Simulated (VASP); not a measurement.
# MgS (Immm) in VASP: notebook, part 2 of 2

VASP 6.6.1. The steps go on from the part before.

### Step 4. Single point, LDA (strained cell)

Input file INCAR:

```
PREC     = Accurate       # precision mode
ENCUT    = 600            # plane-wave cutoff, eV
EDIFF    = 1E-6           # SCF threshold, eV
ISMEAR   = 0              # smearing method
SIGMA    = 0.02           # smearing width, eV
LREAL    = False          # projectors in reciprocal space
LASPH    = True           # aspherical terms in the spheres
NELM     = 120            # most SCF steps
ALGO     = Normal         # electronic algorithm
ISIF     = 2              # what is computed and relaxed
LWAVE    = False          # write WAVECAR
LCHARG   = True           # write CHGCAR
LELF     = True           # ELF
LVHAR    = True         
NBANDS   = 11             # bands
GGA_COMPAT= False
```

Input file KPOINTS:

```
regular mesh
0
Gamma
  6 6 6
```

Input file POSCAR:

```
MgS
1.0
    0.0160308898      2.5745608964      2.5585300067
    2.5745608964      0.0160308898      2.5585300067
    2.5905917862      2.5905917862      0.0000000000
Mg S
1 1
Direct
    0.0000000000      0.0000000000      0.0000000000
    0.5000000000      0.5000000000      0.5000000000
```

Potentials or basis: VASP PAW LDA potentials, release 64 (Mg, S).

Started as:

```console
$ cat potpaw_LDA.64/Mg/POTCAR potpaw_LDA.64/S/POTCAR > POTCAR
$ mpirun -np 1 vasp_std > vasp.out
```

OUTCAR:

```text
PREC = Accurate
   ENCUT = 600
   EDIFF = 1E-6
   ISMEAR = 0
   LREAL = False
   LASPH = True
   NELM = 120
   ISIF = 2

 ion  position               nearest neighbor table
   1  0.000  0.000  0.000-   2 2.56   2 2.56   2 2.57   2 2.57   2 2.57   2 2.57
   2  0.500  0.500  0.500-   1 2.56   1 2.56   1 2.57   1 2.57   1 2.57   1 2.57

  LATTYP: Found a body centered orthorhombic cell.
 ALAT       =     3.6183078351
 B/A-ratio  =     1.0125313283
 C/A-ratio  =     1.4142135624

  Lattice vectors:

 A1 = (   2.5745608964,   0.0160308898,  -2.5585300067)
 A2 = (  -2.5745608964,  -0.0160308898,  -2.5585300067)
 A3 = (   0.0160308898,   2.5745608964,   2.5585300067)

Analysis of symmetry for initial positions (statically):
=====================================================================
 Subroutine PRICEL returns:
 Original cell was already a primitive cell.

 Routine SETGRP: Setting up the symmetry group for a
 body centered orthorhombic supercell.

 Subroutine GETGRP returns: Found  8 space group operations
 (whereof  8 operations were pure point group operations)
 out of a pool of  8 trial point group operations.

The static configuration has the point symmetry D_2h.
[... 174 lines left out ...]
      4       3.9978      2.00000
      5       7.7199      0.00000
      6      11.6099      0.00000
      7      11.7856      0.00000
      8      11.8243      0.00000
      9      14.1898      0.00000
     10      14.2763      0.00000
     11      16.3646      0.00000
[... 309 lines left out ...]
 k-point    24 :       0.5000    0.5000    0.1667
  band No.  band energies     occupation
      1      -7.2037      2.00000
      2      -0.2313      2.00000
      3       1.3966      2.00000
      4       2.4324      2.00000
      5       7.5216      0.00000
      6       9.2970      0.00000
      7      14.0491      0.00000
      8      14.2411      0.00000
      9      16.8703      0.00000
     10      18.7723      0.00000
     11      20.0538      0.00000

 [... further k-points ...]

------------------------ aborting loop because EDIFF is reached ----------------------------------------

  FORCE on cell =-STRESS in cart. coord.  units (eV):
  Direction    XX          YY          ZZ          XY          YZ          ZX
  --------------------------------------------------------------------------------------
  -------------------------------------------------------------------------------------
  Total       -0.2566631     -0.2566631     -0.1028941     -0.1479989      0.0000000      0.0000000
  in kB      -12.1245042    -12.1245042     -4.8606118     -6.9913190      0.0000000      0.0000000
  external PRESSURE =      -9.7032067 kB  Pullay stress =       0.0000000 kB

 VOLUME and BASIS-vectors are now :
 -----------------------------------------------------------------------------
  energy-cutoff  :      600.00
  volume of cell :       33.92
      direct lattice vectors                 reciprocal lattice vectors
     0.016030890  2.574560896  2.558530007    -0.195424716  0.195424716  0.195424716
     2.574560896  0.016030890  2.558530007     0.195424716 -0.195424716  0.195424716
     2.590591786  2.590591786  0.000000000     0.193006093  0.193006093 -0.195424716

 POSITION                                       TOTAL-FORCE (eV/Angst)
 -----------------------------------------------------------------------------------
      0.00000      0.00000      0.00000        -0.000000      0.000000      0.000000
      2.59059      2.59059      2.55853         0.000000      0.000000     -0.000000
 -----------------------------------------------------------------------------------
    total drift:                               -0.000000     -0.000000      0.000000

  FREE ENERGIE OF THE ION-ELECTRON SYSTEM (eV)
  ---------------------------------------------------
  free  energy   TOTEN  =        -9.5870308508 eV

  energy  without entropy=       -9.5870308508  energy(sigma->0) =       -9.58703085
```

OSZICAR:

```text
N       E                     dE             d eps       ncg     rms          rms(c)
DAV:   1     0.228315794106E+02    0.22832E+02   -0.38607E+03  1060   0.660E+02
DAV:   2    -0.843590109938E+01   -0.31267E+02   -0.29627E+02  1241   0.107E+02
DAV:   3    -0.100056570483E+02   -0.15698E+01   -0.15668E+01  1295   0.246E+01
DAV:   4    -0.100144600596E+02   -0.88030E-02   -0.88016E-02  1217   0.215E+00
DAV:   5    -0.100145269327E+02   -0.66873E-04   -0.66873E-04  1285   0.184E-01    0.457E+00
DAV:   6    -0.964112345976E+01    0.37340E+00   -0.79465E-01  1162   0.348E+00    0.353E+00
DAV:   7    -0.959214420276E+01    0.48979E-01   -0.19040E-01  1224   0.182E+00    0.218E+00
DAV:   8    -0.958738252176E+01    0.47617E-02   -0.11390E-02  1141   0.592E-01    0.854E-01
DAV:   9    -0.958705828633E+01    0.32424E-03   -0.59074E-04  1211   0.127E-01    0.369E-01
DAV:  10    -0.958703658375E+01    0.21703E-04   -0.53758E-05  1210   0.358E-02    0.148E-01
DAV:  11    -0.958703080717E+01    0.57766E-05   -0.28391E-05  1180   0.231E-02    0.168E-02
DAV:  12    -0.958703085077E+01   -0.43606E-07   -0.30310E-07   722   0.391E-03
   1 F= -.95870309E+01 E0= -.95870309E+01  d E =-.852549E-24
```

It took 13 s on 1 thread of Intel Xeon 8481C, shared host; peak memory 0.16 GiB.

What came out:

```
Free energy            : -9.5870 eV
Pressure               : -1.0 GPa
Band gap on the k mesh : 2.54 eV (least direct gap 3.72 eV)
```

Stress tensor (GPa, compression positive):
```
-1.21 -0.70  0.00
-0.70 -1.21  0.00
 0.00  0.00 -0.49
```

Levels at points of the mesh, in eV from the valence-band top:
| k point | band 1 | band 2 | band 3 | band 4 | band 5 | band 6 | band 7 | band 8 | band 9 |
| --- | --- | --- | --- | --- | --- | --- | --- | --- | --- |
| (0.00, 0.00, 0.00) | -12.93 | -0.12 | -0.09 | 0.00 | 3.72 | 7.61 | 7.79 | 7.83 | 10.19 |
| (0.50, 0.00, 0.00) | -11.48 | -5.16 | -0.77 | -0.70 | 4.31 | 6.59 | 6.75 | 10.16 | 12.11 |
| (0.50, 0.50, 0.00) | -11.07 | -4.52 | -1.96 | -1.80 | 2.54 | 4.06 | 12.14 | 12.81 | 13.36 |
| (0.00, 0.00, 0.50) | -11.51 | -5.20 | -0.69 | -0.66 | 4.41 | 6.76 | 6.77 | 10.19 | 12.06 |
| (0.50, 0.00, 0.50) | -11.09 | -4.53 | -1.88 | -1.83 | 2.58 | 4.07 | 12.06 | 12.78 | 13.35 |

Caveat: the cell differs from its parent crystal (strained cell). A k mesh can miss the band edges.
